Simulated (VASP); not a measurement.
# VMoN2 (P6/mmm) in VASP: single point with PBE

Aim: the single point of VMoN2 with PBE.

Program: VASP 6.6.1. These are calculated values, not measurements. Logs are shortened: lines on timing, memory, paths and dates and some standing lists are left out, and cuts for length are marked.

### 1 The cell of the first run

Symmetry: P6/mmm, No. 191, hexagonal system. Conventional cell: a = 3.657 Å, b = 3.657 Å, c = 5.173 Å, α = 90.00°, β = 90.00°, γ = 120.00°. Within 3.4 Å of V (site symmetry 6/mmm) lie 2 Mo at 2.59 Å and 12 N at 3.34 Å. Mo (site symmetry 6/mmm) has 6 N at 2.11 Å and 2 V at 2.59 Å within 2.8 Å. N (site symmetry -6m2) has 3 Mo at 2.11 Å and 3 N at 2.11 Å within 2.8 Å.

The cell was generated, and may not be a known phase.

### 2 Single point, PBE, collinear spin

INCAR reads:

```
  ALGO = Normal
  EDIFF = 1E-6
  ENCUT = 520
  GGA = PE
  ISIF = 2
  ISMEAR = 0
  ISPIN = 2
  LASPH = T
  LCHARG = F
  LMAXMIX = 4
  LORBIT = 11
  LREAL = F
  LWAVE = F
  MAGMOM = 2.94 -0.22 0 0
  NBANDS = 30
  NELM = 150
  PREC = Accurate
  SIGMA = 0.1
```

KPOINTS reads:

```
k-points
0
Gamma
  12 12 10
```

POSCAR reads:

```
VMoN2
1.0
    3.6566877272      0.0000000000      0.0000000000
   -1.8283438636      3.1667844655      0.0000000000
    0.0000000000      0.0000000000      5.1733619090
V Mo N
1 1 2
Direct
    0.0000000000      0.0000000000      0.0000000000
    0.0000000000      0.0000000000      0.5000000000
    0.3333333333      0.6666666667      0.5000000000
    0.6666666667      0.3333333333      0.5000000000
```

Potentials or basis: VASP PAW PBE potentials, release 64 (V_sv, Mo_sv, N).

Started as:

```
$ cat potpaw_PBE.64/V_sv/POTCAR potpaw_PBE.64/Mo_sv/POTCAR potpaw_PBE.64/N/POTCAR > POTCAR
$ mpirun -np 1 vasp_std > vasp.out
```

OUTCAR:

```text
EDIFF = 1E-6
   ENCUT = 520
   GGA = PE
   ISIF = 2
   ISMEAR = 0
   ISPIN = 2
   LASPH = T
   LORBIT = 11
   LREAL = F
   NELM = 150
   PREC = Accurate

 ion  position               nearest neighbor table
   1  0.000  0.000  0.000-   2 2.59   2 2.59
   2  0.000  0.000  0.500-   3 2.11   4 2.11   4 2.11   3 2.11   4 2.11   3 2.11   1 2.59   1 2.59

   3  0.333  0.667  0.500-   2 2.11   2 2.11   2 2.11
   4  0.667  0.333  0.500-   2 2.11   2 2.11   2 2.11

  LATTYP: Found a hexagonal cell.
 ALAT       =     3.6566877272
 C/A-ratio  =     1.4147672142

  Lattice vectors:

 A1 = (   3.6566877272,   0.0000000000,   0.0000000000)
 A2 = (  -1.8283438636,   3.1667844655,   0.0000000000)
 A3 = (   0.0000000000,   0.0000000000,   5.1733619090)

Analysis of symmetry for initial positions (statically):
=====================================================================
 Subroutine PRICEL returns:
 Original cell was already a primitive cell.

 Routine SETGRP: Setting up the symmetry group for a
 hexagonal supercell.

 Subroutine GETGRP returns: Found 24 space group operations
 (whereof 24 operations were pure point group operations)
 out of a pool of 24 trial point group operations.

The static configuration has the point symmetry D_6h.

Analysis of symmetry for dynamics (positions and initial velocities):
=====================================================================
 Subroutine PRICEL returns:
 Original cell was already a primitive cell.

 Routine SETGRP: Setting up the symmetry group for a
 hexagonal supercell.

 Subroutine GETGRP returns: Found 24 space group operations
 (whereof 24 operations were pure point group operations)
 out of a pool of 24 trial point group operations.

The dynamic configuration has the point symmetry D_6h.

Analysis of structural, dynamic, and magnetic symmetry:
=====================================================================
 Subroutine PRICEL returns:
 Original cell was already a primitive cell.

 Routine SETGRP: Setting up the symmetry group for a
 hexagonal supercell.

 Subroutine GETGRP returns: Found 24 space group operations
 (whereof 24 operations were pure point group operations)
 out of a pool of 24 trial point group operations.

The overall configuration has the point symmetry D_6h.

 Subroutine INISYM returns: Found 24 space group operations
 (whereof 24 operations are pure point group operations),
 and found     1 'primitive' translations
[... 124 lines left out ...]
   GGA     = PE    functional components
   LHFCALC =     F    Hartree Fock is set to
   AEXX    =    0.0000 exact exchange contribution
   IVDW    =     0    specifies the selected vdW correction
   LEPSILON=     F    determine dielectric tensor
   LRPA    =     F    only Hartree local field effects (RPA)
 spin polarized calculation
 Gauss-broadening in eV      SIGMA  =   0.10
  energy-cutoff  :      520.00
  volume of cell :       59.91
 maximum number of plane-waves:      1651
 NGX is ok and might be reduce to    28

 number of electron      37.0000003 magnetization       3.1252286

 Free energy of the ion-electron system (eV)
  ---------------------------------------------------
  ext. energy  EPLUGINS =         0.00000000
  ---------------------------------------------------
  free energy    TOTEN  =       -30.19368575 eV

  energy without entropy =      -30.16382394  energy(sigma->0) =      -30.17875484

 E-fermi :   6.0896     XC(G=0): -10.7516

 val. band max:        6.0874644938   @ k =   0.2500   0.0833   0.0000
 cond. band min:       6.0898281020   @ k =   0.4167   0.1667   0.5000
 fundamental gap:      0.0023636081
 Fermi energy:         6.0896229702

 spin component 1

 k-point     1 :       0.0000    0.0000    0.0000
  band No.  band energies     occupation
      1     -58.8271      1.00000
      2     -54.6715      1.00000
      3     -32.7414      1.00000
      4     -32.7414      1.00000
      5     -32.7119      1.00000
      6     -28.7998      1.00000
[... 781 lines left out ...]
     29      13.4323      0.00000
     30      14.3370      0.00000

 [... further k-points ...]

 spin component 2

 k-point     1 :       0.0000    0.0000    0.0000
  band No.  band energies     occupation
      1     -56.2079      1.00000
      2     -54.9132      1.00000
      3     -30.3948      1.00000
      4     -30.0569      1.00000
      5     -30.0569      1.00000
      6     -29.0280      1.00000
[... 781 lines left out ...]
     29      14.3179      0.00000
     30      15.7736      0.00000

 [... further k-points ...]

------------------------ aborting loop because EDIFF is reached ----------------------------------------

  FORCE on cell =-STRESS in cart. coord.  units (eV):
  Direction    XX          YY          ZZ          XY          YZ          ZX
  --------------------------------------------------------------------------------------
  -------------------------------------------------------------------------------------
  Total        0.0883916      0.0883916      0.0620353     -0.0000000      0.0000000      0.0000000
  in kB        2.3639721      2.3639721      1.6590921     -0.0000000      0.0000000      0.0000000
  external PRESSURE =       2.1290121 kB  Pullay stress =       0.0000000 kB

 VOLUME and BASIS-vectors are now :
 -----------------------------------------------------------------------------
  energy-cutoff  :      520.00
  volume of cell :       59.91
      direct lattice vectors                 reciprocal lattice vectors
     3.656687727  0.000000000  0.000000000     0.273471533  0.157888863  0.000000000
    -1.828343864  3.166784466  0.000000000     0.000000000  0.315777727  0.000000000
     0.000000000  0.000000000  5.173361909     0.000000000  0.000000000  0.193297901

 POSITION                                       TOTAL-FORCE (eV/Angst)
 -----------------------------------------------------------------------------------
      0.00000      0.00000      0.00000         0.000000      0.000000      0.000000
      0.00000      0.00000      2.58668         0.000000      0.000000      0.000000
     -0.00000      2.11119      2.58668        -0.000000      0.000000      0.000000
      1.82834      1.05559      2.58668         0.000000      0.000000      0.000000
 -----------------------------------------------------------------------------------
    total drift:                               -0.000000      0.000000     -0.000000

  FREE ENERGIE OF THE ION-ELECTRON SYSTEM (eV)
  ---------------------------------------------------
  free  energy   TOTEN  =       -30.1936857476 eV

  energy  without entropy=      -30.1638239423  energy(sigma->0) =      -30.17875484

 total charge

# of ion       s       p       d       tot
------------------------------------------
    1        2.221   6.049   3.087  11.357
    2        2.388   6.212   3.960  12.560
    3        1.326   2.245   0.000   3.571
    4        1.326   2.245   0.000   3.571
--------------------------------------------------
tot          7.261  16.750   7.047  31.059

 magnetization (x)

# of ion       s       p       d       tot
------------------------------------------
    1        0.053   0.023   2.614   2.690
    2       -0.016   0.005  -0.363  -0.375
    3        0.007   0.060   0.000   0.067
    4        0.007   0.060   0.000   0.067
--------------------------------------------------
tot          0.051   0.147   2.250   2.449
```

stdout:

```text
POSCAR found type information on POSCAR V MoN
 POSCAR found :  3 types and       4 ions
 scaLAPACK will be used
 LDA part: xc-table for (Slater+PW92), standard interpolation
 POSCAR, INCAR and KPOINTS ok, starting setup
 FFT: planning ... GRIDC
 FFT: planning ... GRID_SOFT
 FFT: planning ... GRID
 WAVECAR not read
 entering main loop
```

It took 12 min on 1 thread of Intel Xeon 8481C, shared host; peak memory 0.43 GiB.

Results:

| Quantity | Value |
| --- | --- |
| Free energy | -30.1937 eV |
| Pressure | 0.2 GPa |
| Net moment | 3.13 μB per cell |
| Site moments | V +2.69; Mo -0.38; N +0.07 μB |
| Valence electrons inside the program's atomic spheres | V 11.36; Mo 12.56; N 3.57 |

Levels at points of the mesh, in eV from the Fermi level:
Spin up:
```csv
k point,band 17,band 18,band 19,band 20,band 21,band 22,band 23,band 24
"(0.00, 0.00, 0.00)",-1.20,-0.48,-0.48,0.24,0.90,0.90,1.86,1.86
"(0.50, 0.00, 0.00)",-1.51,-1.35,0.13,0.29,0.43,0.88,1.41,1.73
"(0.00, 0.00, 0.50)",-0.53,-0.31,-0.31,0.20,0.30,0.30,0.54,1.13
"(0.50, 0.00, 0.50)",-0.64,-0.41,-0.19,-0.16,0.04,0.26,0.61,2.30
```
Spin down:
| k point | band 13 | band 14 | band 15 | band 16 | band 17 | band 18 | band 19 | band 20 | band 21 | band 22 |
| --- | --- | --- | --- | --- | --- | --- | --- | --- | --- | --- |
| (0.00, 0.00, 0.00) | -4.36 | -3.34 | -0.58 | -0.58 | -0.16 | 0.50 | 0.95 | 0.95 | 2.10 | 2.10 |
| (0.50, 0.00, 0.00) | -4.30 | -2.49 | -2.35 | -1.53 | -0.96 | 0.63 | 1.03 | 2.12 | 2.37 | 2.93 |
| (0.00, 0.00, 0.50) | -5.11 | -1.21 | -0.03 | -0.03 | 0.46 | 0.52 | 0.80 | 0.80 | 1.99 | 2.03 |
| (0.50, 0.00, 0.50) | -4.29 | -2.48 | -2.04 | -0.43 | -0.42 | 0.59 | 1.42 | 1.47 | 1.72 | 2.15 |

With open d or f shells a metallic result of PBE can be an artefact of self-interaction; +U or a hybrid may open a gap.
